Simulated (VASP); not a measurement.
# Cd3HgO4 (Pm-3m) in VASP: a series of runs, part 2 of 2

VASP 6.6.1. The steps go on from the part before.

### Step 3. Single point, r2SCAN

File POSCAR:

```
Cd3HgO4
1.0
    4.8089572000      0.0000000000      0.0000000000
    0.0000000000      4.8089572000      0.0000000000
    0.0000000000      0.0000000000      4.8089572000
Cd Hg O
3 1 4
Direct
    0.5000000000      0.0000000000      0.5000000000
    0.5000000000      0.5000000000      0.0000000000
    0.0000000000      0.5000000000      0.5000000000
    0.0000000000      0.0000000000      0.0000000000
    0.0000000000      0.5000000000      0.0000000000
    0.5000000000      0.5000000000      0.5000000000
    0.0000000000      0.0000000000      0.5000000000
    0.5000000000      0.0000000000      0.0000000000
```

File INCAR.step1:

```
SYSTEM = Cd3HgO4
ALGO = Normal ; EDIFF = 1E-4
ENCUT = 520 ; GGA = PE
ISMEAR = 0 ; LASPH = .True.
LCHARG = .False. ; LREAL = .False.
LWAVE = .True. ; NBANDS = 46
NELM = 100 ; PREC = Accurate
SIGMA = 0.1
```

File INCAR.step2:

```
SYSTEM = Cd3HgO4
ALGO = Normal ; EDIFF = 1E-6
ENCUT = 520 ; ISIF = 2
ISMEAR = 0 ; ISTART = 1
LASPH = .True. ; LCHARG = .True.
LELF = .True. ; LMIXTAU = .True.
LREAL = .False. ; LVHAR = .True.
LWAVE = .False. ; METAGGA = R2SCAN
NBANDS = 46 ; NELM = 100
PREC = Accurate ; SIGMA = 0.1
```

File KPOINTS:

```
k-points
0
Gamma
  8 8 8
  0 0 0
```

Potentials or basis: VASP PAW PBE potentials, release 64 (Cd, Hg, O).

Launch:

```console
> cat potpaw_PBE.64/Cd/POTCAR potpaw_PBE.64/Hg/POTCAR potpaw_PBE.64/O/POTCAR > POTCAR
> cp INCAR.step1 INCAR
> mpirun -np 1 vasp_std > vasp.out
> cp INCAR.step2 INCAR
> mpirun -np 1 vasp_std > vasp.out
```

OUTCAR:

```text
SYSTEM = Cd3HgO4
   EDIFF = 1E-6
   ENCUT = 520
   ISIF = 2
   ISMEAR = 0
   ISTART = 1
   LASPH = .True.
   LREAL = .False.
   METAGGA = R2SCAN
   NELM = 100
   PREC = Accurate

 ion  position               nearest neighbor table
   1  0.500  0.000  0.500-   6 2.40   7 2.40   8 2.40   8 2.40   6 2.40   7 2.40   2 3.40   4 3.40
                             2 3.40   2 3.40   3 3.40   3 3.40   2 3.40   3 3.40   4 3.40   4 3.40
   2  0.500  0.500  0.000-   5 2.40   6 2.40   8 2.40   6 2.40   8 2.40   5 2.40   1 3.40   3 3.40
                             1 3.40   1 3.40   4 3.40   3 3.40   1 3.40   3 3.40   4 3.40   4 3.40
   3  0.000  0.500  0.500-   5 2.40   6 2.40   7 2.40   5 2.40   7 2.40   6 2.40   2 3.40   4 3.40
                             1 3.40   1 3.40   4 3.40   2 3.40   4 3.40   1 3.40   2 3.40   4 3.40
   4  0.000  0.000  0.000-   5 2.40   7 2.40   8 2.40   7 2.40   5 2.40   8 2.40   1 3.40   3 3.40
                             1 3.40   2 3.40   3 3.40   2 3.40   3 3.40   1 3.40   2 3.40   3 3.40
   5  0.000  0.500  0.000-   2 2.40   3 2.40   4 2.40   3 2.40   4 2.40   2 2.40
   6  0.500  0.500  0.500-   1 2.40   2 2.40   3 2.40   2 2.40   1 2.40   3 2.40
   7  0.000  0.000  0.500-   1 2.40   3 2.40   4 2.40   4 2.40   3 2.40   1 2.40
   8  0.500  0.000  0.000-   1 2.40   2 2.40   4 2.40   1 2.40   2 2.40   4 2.40

  LATTYP: Found a simple cubic cell.
 ALAT       =     4.8089572000

  Lattice vectors:

 A1 = (   4.8089572000,   0.0000000000,   0.0000000000)
 A2 = (   0.0000000000,   4.8089572000,   0.0000000000)
 A3 = (   0.0000000000,   0.0000000000,   4.8089572000)

Analysis of symmetry for initial positions (statically):
=====================================================================
 Subroutine PRICEL returns:
 Original cell was already a primitive cell.

 Routine SETGRP: Setting up the symmetry group for a
 simple cubic supercell.

 Subroutine GETGRP returns: Found 48 space group operations
 (whereof 48 operations were pure point group operations)
 out of a pool of 48 trial point group operations.

The static configuration has the point symmetry O_h .

Analysis of symmetry for dynamics (positions and initial velocities):
=====================================================================
[... 152 lines left out ...]
   LRPA    =     F    only Hartree local field effects (RPA)
 non-spin polarized calculation
 Gauss-broadening in eV      SIGMA  =   0.10
  energy-cutoff  :      520.00
  volume of cell :      111.21
 maximum number of plane-waves:      3022
 NGX is ok and might be reduce to    36

 number of electron      71.9999970 magnetization

 Free energy of the ion-electron system (eV)
  ---------------------------------------------------
  ext. energy  EPLUGINS =         0.00000000
  ---------------------------------------------------
  free energy    TOTEN  =      -141.37280522 eV

  energy without entropy =     -141.36982264  energy(sigma->0) =     -141.37131393

 E-fermi :   1.9957     XC(G=0): -12.0153

 val. band max:        1.9020674816   @ k =   0.5000   0.3750   0.3750
 cond. band min:       2.0217129409   @ k =   0.5000   0.5000   0.0000
 fundamental gap:      0.1196454593
 Fermi energy:         1.9957248277

 k-point     1 :       0.0000    0.0000    0.0000
  band No.  band energies     occupation
      1     -16.6774      2.00000
      2     -16.1742      2.00000
      3     -16.1742      2.00000
      4     -16.0565      2.00000
      5      -5.7893      2.00000
      6      -5.7893      2.00000
[... 1165 lines left out ...]
     45      11.3112      0.00000
     46      11.4345      0.00000

 [... further k-points ...]

------------------------ aborting loop because EDIFF is reached ----------------------------------------

  FORCE on cell =-STRESS in cart. coord.  units (eV):
  Direction    XX          YY          ZZ          XY          YZ          ZX
  --------------------------------------------------------------------------------------
  -------------------------------------------------------------------------------------
  Total       -2.5507419     -2.5507419     -2.5507419     -0.0000000      0.0000000     -0.0000000
  in kB      -36.7472094    -36.7472094    -36.7472094     -0.0000000      0.0000000     -0.0000000
  external PRESSURE =     -36.7472094 kB  Pullay stress =       0.0000000 kB

 VOLUME and BASIS-vectors are now :
 -----------------------------------------------------------------------------
  energy-cutoff  :      520.00
  volume of cell :      111.21
      direct lattice vectors                 reciprocal lattice vectors
     4.808957200  0.000000000  0.000000000     0.207945290  0.000000000  0.000000000
     0.000000000  4.808957200  0.000000000     0.000000000  0.207945290  0.000000000
     0.000000000  0.000000000  4.808957200     0.000000000  0.000000000  0.207945290

 POSITION                                       TOTAL-FORCE (eV/Angst)
 -----------------------------------------------------------------------------------
      2.40448      0.00000      2.40448         0.000000      0.000000      0.000000
      2.40448      2.40448      0.00000         0.000000      0.000000      0.000000
      0.00000      2.40448      2.40448         0.000000      0.000000      0.000000
      0.00000      0.00000      0.00000         0.000000      0.000000      0.000000
      0.00000      2.40448      0.00000         0.000000      0.000000      0.000000
      2.40448      2.40448      2.40448         0.000000      0.000000      0.000000
      0.00000      0.00000      2.40448         0.000000      0.000000      0.000000
      2.40448      0.00000      0.00000         0.000000      0.000000      0.000000
 -----------------------------------------------------------------------------------
    total drift:                                0.000000      0.000000      0.000000

  FREE ENERGIE OF THE ION-ELECTRON SYSTEM (eV)
  ---------------------------------------------------
  free  energy   TOTEN  =      -141.3728052222 eV

  energy  without entropy=     -141.3698226419  energy(sigma->0) =     -141.37131393
```

OUTCAR.step1:

```text
SYSTEM = Cd3HgO4
   EDIFF = 1E-4
   ENCUT = 520
   GGA = PE
   ISMEAR = 0
   LASPH = .True.
   LREAL = .False.
   NELM = 100
[... 1423 lines left out ...]
      2.40448      2.40448      2.40448         0.000000      0.000000      0.000000
      0.00000      0.00000      2.40448         0.000000      0.000000      0.000000
      2.40448      0.00000      0.00000         0.000000      0.000000      0.000000
 -----------------------------------------------------------------------------------
    total drift:                                0.000000      0.000000      0.000000

  FREE ENERGIE OF THE ION-ELECTRON SYSTEM (eV)
  ---------------------------------------------------
  free  energy   TOTEN  =       -28.5333627477 eV

  energy  without entropy=      -28.5295863812  energy(sigma->0) =      -28.53147456
```

It took 5.1 min on 1 thread of Intel Xeon Platinum 8488C (Sapphire Rapids), shared host; peak memory 0.31 GiB.

What came out:

| Item | Value |
| --- | --- |
| Free energy | -141.3728 eV |
| Pressure | -3.7 GPa |
| Band gap on the k mesh | zero (bands 36 and 37 overlap by 1.44 eV) |

Caveat: the cell stands under tension; the PAW data sets were made with another functional, which shifts forces and pressure a little; spin-orbit coupling is left out, which moves the levels of the heavy elements.

### Step 4. Relaxation of cell and atoms, PBE

File INCAR:

```
PREC = Accurate
ENCUT = 600
EDIFF = 1E-7
ISMEAR = 0
SIGMA = 0.1
LREAL = False
LASPH = True
NELM = 60
ALGO = Normal
ISIF = 3
LWAVE = False
LCHARG = False
GGA = PE
IBRION = 2
NSW = 100
EDIFFG = -0.01
```

File KPOINTS:

```
Automatic mesh
0
Gamma
  8 8 8
```

POSCAR is that of step 3.

Potentials or basis: VASP PAW PBE potentials, release 64 (Cd, Hg, O).

Launch:

```console
> cat potpaw_PBE.64/Cd/POTCAR potpaw_PBE.64/Hg/POTCAR potpaw_PBE.64/O/POTCAR > POTCAR
> mpirun -np 1 vasp_std > vasp.out
```

OUTCAR:

```text
PREC = Accurate
   ENCUT = 600
   EDIFF = 1E-7
   ISMEAR = 0
   LREAL = False
   LASPH = True
   NELM = 60
   ISIF = 3
   GGA = PE
   IBRION = 2
   NSW = 100
   EDIFFG = -0.01

 ion  position               nearest neighbor table
   1  0.500  0.000  0.500-   6 2.40   7 2.40   8 2.40   8 2.40   6 2.40   7 2.40   2 3.40   4 3.40
                             2 3.40   2 3.40   3 3.40   3 3.40   2 3.40   3 3.40   4 3.40   4 3.40
   2  0.500  0.500  0.000-   5 2.40   6 2.40   8 2.40   6 2.40   8 2.40   5 2.40   1 3.40   3 3.40
                             1 3.40   1 3.40   4 3.40   3 3.40   1 3.40   3 3.40   4 3.40   4 3.40
   3  0.000  0.500  0.500-   5 2.40   6 2.40   7 2.40   5 2.40   7 2.40   6 2.40   2 3.40   4 3.40
                             1 3.40   1 3.40   4 3.40   2 3.40   4 3.40   1 3.40   2 3.40   4 3.40
   4  0.000  0.000  0.000-   5 2.40   7 2.40   8 2.40   7 2.40   5 2.40   8 2.40   1 3.40   3 3.40
                             1 3.40   2 3.40   3 3.40   2 3.40   3 3.40   1 3.40   2 3.40   3 3.40
   5  0.000  0.500  0.000-   2 2.40   3 2.40   4 2.40   3 2.40   4 2.40   2 2.40
   6  0.500  0.500  0.500-   1 2.40   2 2.40   3 2.40   2 2.40   1 2.40   3 2.40
   7  0.000  0.000  0.500-   1 2.40   3 2.40   4 2.40   4 2.40   3 2.40   1 2.40
   8  0.500  0.000  0.000-   1 2.40   2 2.40   4 2.40   1 2.40   2 2.40   4 2.40

  LATTYP: Found a simple cubic cell.
 ALAT       =     4.8089572000

  Lattice vectors:

 A1 = (   4.8089572000,   0.0000000000,   0.0000000000)
 A2 = (   0.0000000000,   4.8089572000,   0.0000000000)
 A3 = (   0.0000000000,   0.0000000000,   4.8089572000)

Analysis of symmetry for initial positions (statically):
=====================================================================
 Subroutine PRICEL returns:
 Original cell was already a primitive cell.

 Routine SETGRP: Setting up the symmetry group for a
 simple cubic supercell.

 Subroutine GETGRP returns: Found 48 space group operations
 (whereof 48 operations were pure point group operations)
 out of a pool of 48 trial point group operations.

The static configuration has the point symmetry O_h .

Analysis of symmetry for dynamics (positions and initial velocities):
=====================================================================
 Subroutine PRICEL returns:
 Original cell was already a primitive cell.

 Routine SETGRP: Setting up the symmetry group for a
 simple cubic supercell.

 Subroutine GETGRP returns: Found 48 space group operations
 (whereof 48 operations were pure point group operations)
 out of a pool of 48 trial point group operations.

The dynamic configuration has the point symmetry O_h .

 Subroutine INISYM returns: Found 48 space group operations
 (whereof 48 operations are pure point group operations),
 and found     1 'primitive' translations

----------------------------------------------------------------------------------------

                                     Primitive cell

  volume of cell :     111.2123

  direct lattice vectors                    reciprocal lattice vectors
     4.808957200  0.000000000  0.000000000     0.207945290  0.000000000  0.000000000
     0.000000000  4.808957200  0.000000000     0.000000000  0.207945290  0.000000000
     0.000000000  0.000000000  4.808957200     0.000000000  0.000000000  0.207945290

  length of vectors
     4.808957200  4.808957200  4.808957200     0.207945290  0.207945290  0.207945290

[... 76 lines left out ...]
   total plane-waves  NPLWV =  64000
   dimension x,y,z NGX =    40 NGY =   40 NGZ =   40
   dimension x,y,z NGXF=    80 NGYF=   80 NGZF=   80
   ions per type =               3   1   4
   NGX,Y,Z   is equivalent  to a cutoff of  13.83, 13.83, 13.83 a.u.
   NGXF,Y,Z  is equivalent  to a cutoff of  27.66, 27.66, 27.66 a.u.
 SYSTEM =  unknown system
   PREC   = accura    normal or accurate (medium, high low for compatibility)
   ISTART =      0    job   : 0-new  1-cont  2-samecut
   ICHARG =      2    charge: 1-file 2-atom 10-const
   ISPIN  =      1    spin polarized calculation?
   LNONCOLLINEAR =      F non collinear calculations
   LSORBIT =      F    spin-orbit coupling
   LASPH  =      T    aspherical Exc in radial PAW
   ENCUT  =  600.0 eV  44.10 Ry    6.64 a.u.   9.60  9.60  9.60*2*pi/ulx,y,z
   NELM   =     60;   NELMIN=  2; NELMDL= -5     # of ELM steps
   EDIFF  = 0.1E-06   stopping-criterion for ELM
   LREAL  =      F    real-space projection
   EDIFFG = -.1E-01   stopping-criterion for IOM
   NSW    =    100    number of steps for IOM
   IBRION =      2    ionic relax: 0-MD 1-quasi-New 2-CG
   NFREE  =      1    steps in history (QN), initial steepest desc. (CG)
   ISIF   =      3    stress and relaxation
   ISYM   =      2    0-nonsym 1-usesym 2-fastsym
   POTIM  = 0.5000    time-step for ionic-motion
   TEBEG  =    0.0;   TEEND  =   0.0 temperature during run
   PSTRESS=    0.0 pullay stress
   NELECT =      72.0000    total number of electrons
   NUPDOWN=      -1.0000    fix difference up-down
   EMIN   =  10.00;   EMAX   =-10.00  energy-range for DOS
   EFERMI =   0.00;   METHOD = LEGACY
   ISMEAR =     0;   SIGMA  =   0.10  broadening in eV -4-tet -1-fermi 0-gaus
   EFERMI_NEDOS =   21; number of points for ismear=-14 and -15
   IALGO  =     38    algorithm
   IMIX   =      4    mixing-type and parameters
     AMIX     =   0.40;   BMIX     =  1.00
     AMIX_MAG =   1.60;   BMIX_MAG =  1.00
  volume/ion in A,a.u.               =      13.90        93.81
  Fermi-wavevector in a.u.,A,eV,Ry     =   1.416233  2.676293 27.289427  2.005716
  Thomas-Fermi vector in A             =   2.537589
   LORBIT       =      0    0 simple, 1 ext, 2 COOP (PROOUT), +10 PAW based schemes
   GGA     = PE    functional components
   LHFCALC =     F    Hartree Fock is set to
   AEXX    =    0.0000 exact exchange contribution
   IVDW    =     0    specifies the selected vdW correction
   LEPSILON=     F    determine dielectric tensor
   LRPA    =     F    only Hartree local field effects (RPA)
 conjugate gradient relaxation of ions
 non-spin polarized calculation
 Gauss-broadening in eV      SIGMA  =   0.10
  energy-cutoff  :      600.00
  volume of cell :      111.21
 maximum number of plane-waves:      3755
 NGX is ok and might be reduce to    40

--------------------------------------- Ionic step        1  -------------------------------------------

 number of electron      71.9999981 magnetization

 Free energy of the ion-electron system (eV)
  ---------------------------------------------------
  ext. energy  EPLUGINS =         0.00000000
  ---------------------------------------------------
  free energy    TOTEN  =       -28.53937734 eV

  energy without entropy =      -28.53560464  energy(sigma->0) =      -28.53749099

------------------------ aborting loop because EDIFF is reached ----------------------------------------

  FORCE on cell =-STRESS in cart. coord.  units (eV):
  Direction    XX          YY          ZZ          XY          YZ          ZX
  --------------------------------------------------------------------------------------
  -------------------------------------------------------------------------------------
  Total        0.6803468      0.6803468      0.6803468      0.0000000      0.0000000      0.0000000
  in kB        9.8014024      9.8014024      9.8014024      0.0000000      0.0000000      0.0000000
  external PRESSURE =       9.8014024 kB  Pullay stress =       0.0000000 kB
[... 71 lines left out ...]
--------------------------------------- Ionic step        3  -------------------------------------------

 number of electron      71.9999971 magnetization

 Free energy of the ion-electron system (eV)
  ---------------------------------------------------
  ext. energy  EPLUGINS =         0.00000000
  ---------------------------------------------------
  free energy    TOTEN  =       -28.54204062 eV

  energy without entropy =      -28.53818395  energy(sigma->0) =      -28.54011228

 E-fermi :   2.1190     XC(G=0): -11.3559

 val. band max:        2.0680530834   @ k =   0.5000   0.3750   0.3750
 cond. band min:       2.1882332994   @ k =   0.5000   0.5000   0.0000
 fundamental gap:      0.1201802160
 Fermi energy:         2.1190480933

 k-point     1 :       0.0000    0.0000    0.0000
  band No.  band energies     occupation
      1     -15.4406      2.00000
      2     -14.9128      2.00000
      3     -14.9128      2.00000
      4     -14.7783      2.00000
      5      -5.3474      2.00000
      6      -5.3474      2.00000
[... 1093 lines left out ...]
     42       8.5662      0.00000
     43       9.7095      0.00000

 [... further k-points ...]

------------------------ aborting loop because EDIFF is reached ----------------------------------------

  FORCE on cell =-STRESS in cart. coord.  units (eV):
  Direction    XX          YY          ZZ          XY          YZ          ZX
  --------------------------------------------------------------------------------------
  -------------------------------------------------------------------------------------
  Total       -0.0012972     -0.0012972     -0.0012972      0.0000000      0.0000000      0.0000000
  in kB       -0.0185413     -0.0185413     -0.0185413      0.0000000      0.0000000      0.0000000
  external PRESSURE =      -0.0185413 kB  Pullay stress =       0.0000000 kB
[... 23 lines left out ...]
  FREE ENERGIE OF THE ION-ELECTRON SYSTEM (eV)
  ---------------------------------------------------
  free  energy   TOTEN  =       -28.5420406159 eV

  energy  without entropy=      -28.5381839483  energy(sigma->0) =      -28.54011228

 reached required accuracy - stopping structural energy minimisation
```

Wall time 6.8 min (1 thread of Intel Xeon Platinum 8488C (Sapphire Rapids), shared host); peak memory 0.36 GiB.

What came out:

- Free energy: -28.5420 eV
- Relaxed volume: 14.01 Å³/atom
- Relaxed cell: a = 4.822 Å, b = 4.822 Å, c = 4.822 Å, α = 90.00°, β = 90.00°, γ = 90.00°
- Space group after relaxing (to 0.1 Å): Pm-3m (No. 221)
- Energy gained by relaxing: 0.3 meV/atom
- Ionic steps: 3
- Pressure after relaxing: 0.0 GPa
- Band gap on the k mesh: zero (bands 36 and 37 overlap by 1.78 eV)

The path:
```csv
step,energy change (eV),largest force (eV/Å),pressure (GPa),volume (Å³)
1,0.0000,0.0000,0.98,111.21
2,-0.0018,0.0000,-0.54,112.59
3,-0.0027,0.0000,0.00,112.09
```

Final structure:
```cif
data_structure
_symmetry_space_group_name_H-M 'P 1'
_symmetry_Int_Tables_number 1
_cell_length_a 4.8216
_cell_length_b 4.8216
_cell_length_c 4.8216
_cell_angle_alpha 90.000
_cell_angle_beta 90.000
_cell_angle_gamma 90.000
_cell_volume 112.09
loop_
_atom_site_label
_atom_site_type_symbol
_atom_site_fract_x
_atom_site_fract_y
_atom_site_fract_z
_atom_site_occupancy
Cd1 Cd 0.50000 0.00000 0.50000 1
Cd2 Cd 0.50000 0.50000 0.00000 1
Cd3 Cd 0.00000 0.50000 0.50000 1
Hg1 Hg 0.00000 0.00000 0.00000 1
O1 O 0.00000 0.50000 0.00000 1
O2 O 0.50000 0.50000 0.50000 1
O3 O 0.00000 0.00000 0.50000 1
O4 O 0.50000 0.00000 0.00000 1
```

Caveat: spin-orbit coupling is left out, which moves the levels of the heavy elements.

### Step 5. The runs side by side

| task | level | spin | cell | cutoff (eV) | gap on the mesh (eV) | pressure (GPa) |
| --- | --- | --- | --- | --- | --- | --- |
| single point | PBE | non-collinear, zero start, SOC | as given | 520 | - | 1.0 |
| single point | r2SCAN | off | as given | 520 | none | -3.7 |
| relaxation of cell and atoms | PBE | off | relaxed | 600 | none | 0.0 |

Alike in all rows: potentials or basis VASP PAW PBE potentials, release 64 (Cd, Hg, O); k mesh 8 × 8 × 8; smearing gaussian 0.1 eV.

Caveats: spin-orbit coupling is left out, which moves the levels of the heavy elements (at least some runs); the cell stands under tension (at least some runs); the PAW data sets were made with another functional, which shifts forces and pressure a little (at least some runs).

Total energies depend on the potentials used, so only differences within one code and one set of settings carry meaning.

The gap in the log of VASP goes by the Fermi energy; the results here count the filled bands.